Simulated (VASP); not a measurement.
# SiGe5 (P3m1) in VASP: notebook

The runs below take SiGe5 through single point, with PBE.

Program: VASP 6.6.1. These are calculated values, not measurements. Logs are shortened: lines on timing, memory, paths and dates and some standing lists are left out, and cuts for length are marked.

## (1) The cell of the first run

The structure is trigonal, space group P3m1 (No. 156). The conventional cell has a = 4.034 Å, b = 4.034 Å, c = 9.881 Å, α = 90.00°, β = 90.00°, γ = 120.00°. Si (site symmetry 3m) has 4 Ge at 2.43 to 2.46 Å within 3.2 Å. Within 3.3 Å of Ge (site symmetry 3m) lie 4 Ge at 2.48 to 2.50 Å. Ge (site symmetry 3m) has 4 Ge at 2.48 to 2.49 Å within 3.3 Å. Ge (site symmetry 3m) has 3 Si at 2.46 Å and 1 Ge at 2.50 Å within 3.2 Å. Ge (site symmetry 3m) has 4 Ge at 2.48 to 2.49 Å within 3.3 Å. Ge (site symmetry 3m) has 1 Si at 2.43 Å and 3 Ge at 2.48 Å within 3.2 Å.

## (2) Single point, PBE

INCAR

```
SYSTEM = SiGe5
PREC = Accurate
ENCUT = 520
EDIFF = 1E-6
ISMEAR = 0
SIGMA = 0.01
LREAL = .FALSE.
LASPH = .TRUE.
NELM = 80
ALGO = Normal
ISIF = 2
LWAVE = .FALSE.
LCHARG = .TRUE.
GGA = PE
LELF = .TRUE.
LVHAR = .TRUE.
NBANDS = 46
```

KPOINTS

```
regular mesh
0
G
  6 6 2
  0 0 0
```

POSCAR

```
SiGe5
1.0
    4.0337014417      0.0000000000      0.0000000000
   -2.0168507209      3.4932879198      0.0000000000
    0.0000000000      0.0000000000      9.8813366529
Si Ge
1 5
Direct
    0.0000000000      0.0000000000      0.0001388545
    0.6666666667      0.3333333333      0.6685092886
    0.3333333333      0.6666666667      0.3313839632
    0.6666666667      0.3333333333      0.9211499591
    0.3333333333      0.6666666667      0.5831655750
    0.0000000000      0.0000000000      0.2456523596
```

Potentials or basis: VASP PAW PBE potentials, release 64 (Si, Ge_d).

The run is started by

```sh
cat potpaw_PBE.64/Si/POTCAR potpaw_PBE.64/Ge_d/POTCAR > POTCAR
mpirun -np 1 vasp_std > vasp.out
```

OUTCAR:

```text
SYSTEM = SiGe5
   PREC = Accurate
   ENCUT = 520
   EDIFF = 1E-6
   ISMEAR = 0
   LREAL = .FALSE.
   LASPH = .TRUE.
   NELM = 80
   ISIF = 2
   GGA = PE

 ion  position               nearest neighbor table
   1  0.000  0.000  0.000-   6 2.43   4 2.46   4 2.46   4 2.46
   2  0.667  0.333  0.669-   5 2.48   5 2.48   5 2.48   4 2.50
   3  0.333  0.667  0.331-   6 2.48   6 2.48   6 2.48   5 2.49
   4  0.667  0.333  0.921-   1 2.46   1 2.46   1 2.46   2 2.50
   5  0.333  0.667  0.583-   2 2.48   2 2.48   2 2.48   3 2.49
   6  0.000  0.000  0.246-   1 2.43   3 2.48   3 2.48   3 2.48

  LATTYP: Found a hexagonal cell.
 ALAT       =     4.0337014417
 C/A-ratio  =     2.4496946033

  Lattice vectors:

 A1 = (   4.0337014417,   0.0000000000,   0.0000000000)
 A2 = (  -2.0168507209,   3.4932879198,   0.0000000000)
 A3 = (   0.0000000000,   0.0000000000,   9.8813366529)

Analysis of symmetry for initial positions (statically):
=====================================================================
 Subroutine PRICEL returns:
 Original cell was already a primitive cell.

 Routine SETGRP: Setting up the symmetry group for a
 hexagonal supercell.

 Subroutine GETGRP returns: Found  6 space group operations
 (whereof  6 operations were pure point group operations)
 out of a pool of 24 trial point group operations.

The static configuration has the point symmetry C_3v.

Analysis of symmetry for dynamics (positions and initial velocities):
=====================================================================
 Subroutine PRICEL returns:
 Original cell was already a primitive cell.

 Routine SETGRP: Setting up the symmetry group for a
 hexagonal supercell.

 Subroutine GETGRP returns: Found  6 space group operations
 (whereof  6 operations were pure point group operations)
 out of a pool of 24 trial point group operations.

The dynamic configuration has the point symmetry C_3v.

 Subroutine INISYM returns: Found  6 space group operations
 (whereof  6 operations are pure point group operations),
 and found     1 'primitive' translations

----------------------------------------------------------------------------------------

                                     Primitive cell

  volume of cell :     139.2367

  direct lattice vectors                    reciprocal lattice vectors
     4.033701442  0.000000000  0.000000000     0.247911258  0.143131632  0.000000000
    -2.016850721  3.493287920  0.000000000     0.000000000  0.286263263  0.000000000
     0.000000000  0.000000000  9.881336653     0.000000000  0.000000000  0.101200884

  length of vectors
     4.033701442  4.033701442  9.881336653     0.286263263  0.286263263  0.101200884

  position of ions in fractional coordinates (direct lattice)
     0.000000000  0.000000000  0.000138855
     0.666666667  0.333333333  0.668509289
     0.333333333  0.666666667  0.331383963
     0.666666667  0.333333333  0.921149959
     0.333333333  0.666666667  0.583165575
     0.000000000  0.000000000  0.245652360

  ion indices of the primitive-cell ions
   primitive index   ion index
                 1           1
                 2           2
                 3           3
                 4           4
                 5           5
                 6           6

----------------------------------------------------------------------------------------

 KPOINTS: regular mesh

Automatic generation of k-mesh.
 Grid dimensions read from file:
 generate k-points for:    6    6    2

 Generating k-lattice:

  Cartesian coordinates                     Fractional coordinates (reciprocal lattice)
     0.041318543  0.023855272  0.000000000     0.166666667  0.000000000  0.000000000
     0.000000000  0.047710544  0.000000000     0.000000000  0.166666667  0.000000000
     0.000000000  0.000000000  0.050600442     0.000000000  0.000000000  0.500000000

  Length of vectors
     0.047710544  0.047710544  0.050600442

  Shift w.r.t. Gamma in fractional coordinates (k-lattice)
     0.000000000  0.000000000  0.000000000

 Subroutine IBZKPT returns following result:
 ===========================================

 Found     14 irreducible k-points:

 Following reciprocal coordinates:
            Coordinates               Weight
  0.000000  0.000000  0.000000      1.000000
  0.166667  0.000000  0.000000      6.000000
  0.333333  0.000000  0.000000      6.000000
  0.500000  0.000000  0.000000      3.000000
  0.166667  0.166667  0.000000      6.000000
  0.333333  0.166667  0.000000     12.000000
  0.333333  0.333333  0.000000      2.000000
  0.000000  0.000000  0.500000      1.000000
  0.166667  0.000000  0.500000      6.000000
  0.333333  0.000000  0.500000      6.000000
  0.500000  0.000000  0.500000      3.000000
  0.166667  0.166667  0.500000      6.000000
  0.333333  0.166667  0.500000     12.000000
  0.333333  0.333333  0.500000      2.000000
   k-points           NKPTS =     14   k-points in BZ     NKDIM =     14   number of bands    NBANDS=     46
   number of dos      NEDOS =    301   number of ions     NIONS =      6
   total plane-waves  NPLWV =  72000
   dimension x,y,z NGX =    30 NGY =   30 NGZ =   80
   dimension x,y,z NGXF=    60 NGYF=   60 NGZF=  160
   ions per type =               1   5
   NGX,Y,Z   is equivalent  to a cutoff of  12.36, 12.36, 13.46 a.u.
   NGXF,Y,Z  is equivalent  to a cutoff of  24.73, 24.73, 26.92 a.u.
 SYSTEM =  SiGe5
   PREC   = accura    normal or accurate (medium, high low for compatibility)
   ISTART =      0    job   : 0-new  1-cont  2-samecut
   ICHARG =      2    charge: 1-file 2-atom 10-const
   ISPIN  =      1    spin polarized calculation?
   LNONCOLLINEAR =      F non collinear calculations
   LSORBIT =      F    spin-orbit coupling
   LASPH  =      T    aspherical Exc in radial PAW
   ENCUT  =  520.0 eV  38.22 Ry    6.18 a.u.   7.50  7.50 18.37*2*pi/ulx,y,z
   NELM   =     80;   NELMIN=  2; NELMDL= -5     # of ELM steps
   EDIFF  = 0.1E-05   stopping-criterion for ELM
   LREAL  =      F    real-space projection
   EDIFFG = 0.1E-04   stopping-criterion for IOM
   NSW    =      0    number of steps for IOM
   IBRION =     -1    ionic relax: 0-MD 1-quasi-New 2-CG
   NFREE  =      0    steps in history (QN), initial steepest desc. (CG)
   ISIF   =      2    stress and relaxation
   ISYM   =      2    0-nonsym 1-usesym 2-fastsym
   POTIM  = 0.5000    time-step for ionic-motion
   TEBEG  =    0.0;   TEEND  =   0.0 temperature during run
   PSTRESS=    0.0 pullay stress
   NELECT =      74.0000    total number of electrons
   NUPDOWN=      -1.0000    fix difference up-down
   EMIN   =  10.00;   EMAX   =-10.00  energy-range for DOS
   EFERMI =   0.00;   METHOD = LEGACY
   ISMEAR =     0;   SIGMA  =   0.01  broadening in eV -4-tet -1-fermi 0-gaus
   EFERMI_NEDOS =   21; number of points for ismear=-14 and -15
   IALGO  =     38    algorithm
   IMIX   =      4    mixing-type and parameters
     AMIX     =   0.40;   BMIX     =  1.00
     AMIX_MAG =   1.60;   BMIX_MAG =  1.00
  volume/ion in A,a.u.               =      23.21       156.60
  Fermi-wavevector in a.u.,A,eV,Ry     =   1.326073  2.505915 23.925435  1.758470
  Thomas-Fermi vector in A             =   2.455487
   LORBIT       =      0    0 simple, 1 ext, 2 COOP (PROOUT), +10 PAW based schemes
   GGA     = PE    functional components
   LHFCALC =     F    Hartree Fock is set to
   AEXX    =    0.0000 exact exchange contribution
   IVDW    =     0    specifies the selected vdW correction
   LEPSILON=     F    determine dielectric tensor
   LRPA    =     F    only Hartree local field effects (RPA)
 non-spin polarized calculation
 Gauss-broadening in eV      SIGMA  =   0.01
  energy-cutoff  :      520.00
  volume of cell :      139.24
 maximum number of plane-waves:      3787
 NGX is ok and might be reduce to    30
   NGX = 15   NGY = 15   NGZ = 37

 number of electron      74.0000018 magnetization

 Free energy of the ion-electron system (eV)
  ---------------------------------------------------
  ext. energy  EPLUGINS =         0.00000000
  ---------------------------------------------------
  free energy    TOTEN  =       -27.87570584 eV

  energy without entropy =      -27.87570552  energy(sigma->0) =      -27.87570568

 E-fermi :   4.7504     XC(G=0):  -9.6443

 val. band max:        4.7241364785   @ k =   0.0000   0.0000   0.0000
 cond. band min:       4.7753835154   @ k =   0.0000   0.0000   0.0000
 fundamental gap:      0.0512470369
 Fermi energy:         4.7503918530

 k-point     1 :       0.0000    0.0000    0.0000
  band No.  band energies     occupation
      1     -19.9845      2.00000
      2     -19.9845      2.00000
      3     -19.9704      2.00000
      4     -19.9608      2.00000
      5     -19.9608      2.00000
      6     -19.9564      2.00000
[... 38 lines left out ...]
     45       8.2284      0.00000
     46       8.5762      0.00000

 k-point     2 :       0.1667    0.0000    0.0000
  band No.  band energies     occupation
      1     -19.9956      2.00000
      2     -19.9891      2.00000
      3     -19.9742      2.00000
      4     -19.9655      2.00000
      5     -19.9599      2.00000
      6     -19.9448      2.00000
[... 38 lines left out ...]
     45       8.8184      0.00000
     46       8.8265      0.00000

 k-point     3 :       0.3333    0.0000    0.0000
  band No.  band energies     occupation
      1     -20.0005      2.00000
      2     -19.9937      2.00000
      3     -19.9836      2.00000
      4     -19.9720      2.00000
      5     -19.9491      2.00000
      6     -19.9326      2.00000
[... 38 lines left out ...]
     45       9.6985      0.00000
     46      10.0857      0.00000

 k-point     4 :       0.5000    0.0000    0.0000
  band No.  band energies     occupation
      1     -19.9966      2.00000
      2     -19.9947      2.00000
      3     -19.9909      2.00000
      4     -19.9741      2.00000
      5     -19.9344      2.00000
      6     -19.9251      2.00000
[... 430 lines left out ...]
     45       9.5858      0.00000
     46       9.8577      0.00000

 k-point    13 :       0.3333    0.1667    0.5000
  band No.  band energies     occupation
      1     -20.0040      2.00000
      2     -19.9979      2.00000
      3     -19.9891      2.00000
      4     -19.9827      2.00000
      5     -19.9310      2.00000
      6     -19.9152      2.00000
[... 38 lines left out ...]
     45       9.6913      0.00000
     46      10.0392      0.00000

 k-point    14 :       0.3333    0.3333    0.5000
  band No.  band energies     occupation
      1     -20.0107      2.00000
      2     -19.9965      2.00000
      3     -19.9950      2.00000
      4     -19.9879      2.00000
      5     -19.9240      2.00000
      6     -19.9030      2.00000
[... 38 lines left out ...]
     45      10.5560      0.00000
     46      10.6013      0.00000

------------------------ aborting loop because EDIFF is reached ----------------------------------------

  FORCE on cell =-STRESS in cart. coord.  units (eV):
  Direction    XX          YY          ZZ          XY          YZ          ZX
  --------------------------------------------------------------------------------------
  -------------------------------------------------------------------------------------
  Total       -0.0117030     -0.0117030     -0.3657356      0.0000000      0.0000000      0.0000000
  in kB       -0.1346646     -0.1346646     -4.2084678      0.0000000      0.0000000      0.0000000
  external PRESSURE =      -1.4925990 kB  Pullay stress =       0.0000000 kB

 VOLUME and BASIS-vectors are now :
 -----------------------------------------------------------------------------
  energy-cutoff  :      520.00
  volume of cell :      139.24
      direct lattice vectors                 reciprocal lattice vectors
     4.033701442  0.000000000  0.000000000     0.247911258  0.143131632  0.000000000
    -2.016850721  3.493287920  0.000000000     0.000000000  0.286263263  0.000000000
     0.000000000  0.000000000  9.881336653     0.000000000  0.000000000  0.101200884

 POSITION                                       TOTAL-FORCE (eV/Angst)
 -----------------------------------------------------------------------------------
      0.00000      0.00000      0.00137         0.000000     -0.000000     -0.001298
      2.01685      1.16443      6.60577        -0.000000     -0.000000     -0.014167
     -0.00000      2.32886      3.27452         0.000000      0.000000     -0.018839
      2.01685      1.16443      9.10219         0.000000      0.000000      0.019371
     -0.00000      2.32886      5.76246        -0.000000      0.000000      0.011583
      0.00000      0.00000      2.42737         0.000000      0.000000      0.003350
 -----------------------------------------------------------------------------------
    total drift:                                0.000001     -0.000000     -0.001233

  FREE ENERGIE OF THE ION-ELECTRON SYSTEM (eV)
  ---------------------------------------------------
  free  energy   TOTEN  =       -27.8757058356 eV

  energy  without entropy=      -27.8757055250  energy(sigma->0) =      -27.87570568
```

Wall time 44 s (1 thread of Intel Xeon 6975P-C (Granite Rapids), shared host); peak memory 0.28 GiB.

Results:

- Free energy: -27.8757 eV
- Pressure: -0.1 GPa
- Largest force: 0.019 eV/Å
- Band gap on the k mesh: 0.05 eV

Forces in eV/Å, atoms in the order of the input:
```
Si   0.000  0.000 -0.001
Ge   0.000  0.000 -0.014
Ge   0.000  0.000 -0.019
Ge   0.000  0.000  0.019
Ge   0.000  0.000  0.012
Ge   0.000  0.000  0.003
```

Stress tensor (GPa, compression positive):
```
-0.01  0.00  0.00
 0.00 -0.01  0.00
 0.00  0.00 -0.42
```

Levels at points of the mesh, in eV from the valence-band top:
| k point | band 35 | band 36 | band 37 | band 38 | band 39 | band 40 |
| --- | --- | --- | --- | --- | --- | --- |
| (0.00, 0.00, 0.00) | -0.06 | 0.00 | 0.00 | 0.05 | 0.48 | 0.53 |
| (0.50, 0.00, 0.00) | -2.90 | -1.93 | -1.80 | 0.71 | 0.82 | 1.60 |
| (0.00, 0.00, 0.50) | -0.59 | -0.40 | -0.40 | 0.24 | 0.98 | 1.02 |
| (0.50, 0.00, 0.50) | -2.53 | -1.34 | -1.33 | 0.23 | 0.91 | 1.22 |

A k mesh can miss the band edges.

## (3) Single point, PBE (23.90 Å³/atom)

This run uses another cell than the first one, of 23.90 Å³/atom.

INCAR

```
SYSTEM = SiGe5
PREC = Accurate ; ENCUT = 520
EDIFF = 1E-7 ; ISMEAR = 0
SIGMA = 0.01 ; LREAL = .FALSE.
LASPH = .TRUE. ; NELM = 100
ALGO = Normal ; ISIF = 2
LWAVE = .FALSE. ; LCHARG = .FALSE.
GGA = PE ; NBANDS = 46
```

KPOINTS is that of step 2.

Changes to POSCAR since step 2:

```diff
@@ -2,5 +2,5 @@
 1.0
-    4.0337014417      0.0000000000      0.0000000000
-   -2.0168507209      3.4932879198      0.0000000000
-    0.0000000000      0.0000000000      9.8813366529
+    4.0736416773      0.0000000000      0.0000000000
+   -2.0368208386      3.5278771784      0.0000000000
+    0.0000000000      0.0000000000      9.9791780324
 Si Ge
```

Potentials or basis: VASP PAW PBE potentials, release 64 (Si, Ge_d).

The run is started by

```sh
cat potpaw_PBE.64/Si/POTCAR potpaw_PBE.64/Ge_d/POTCAR > POTCAR
mpirun -np 1 vasp_std > vasp.out
```

It took 50 s on 1 thread of Intel Xeon 6975P-C (Granite Rapids), shared host; peak memory 0.28 GiB.

It converged, with:

| Quantity | Value |
| --- | --- |
| Free energy | -27.8538 eV |
| Pressure | -1.7 GPa |
| Largest force | 0.034 eV/Å |
| Band gap on the k mesh | zero (filled and empty bands touch) |

Forces in eV/Å, atoms in the order of the input:
```
Si   0.000  0.000  0.034
Ge   0.000  0.000  0.006
Ge   0.000  0.000  0.001
Ge   0.000  0.000 -0.006
Ge   0.000  0.000 -0.008
Ge   0.000  0.000 -0.027
```

Stress tensor (GPa, compression positive):
```
-1.57  0.00  0.00
 0.00 -1.57  0.00
 0.00  0.00 -1.92
```

Levels at points of the mesh, in eV from the Fermi level:
| k point | band 35 | band 36 | band 37 | band 38 | band 39 | band 40 |
| --- | --- | --- | --- | --- | --- | --- |
| (0.00, 0.00, 0.00) | -0.20 | -0.04 | 0.00 | 0.00 | 0.37 | 0.43 |
| (0.50, 0.00, 0.00) | -2.81 | -1.87 | -1.74 | 0.74 | 0.86 | 1.55 |
| (0.00, 0.00, 0.50) | -0.57 | -0.38 | -0.38 | 0.15 | 0.86 | 0.90 |
| (0.50, 0.00, 0.50) | -2.45 | -1.30 | -1.29 | 0.15 | 0.94 | 1.23 |

Caveat: semilocal functionals underestimate gaps, so a narrow gap can read as zero.
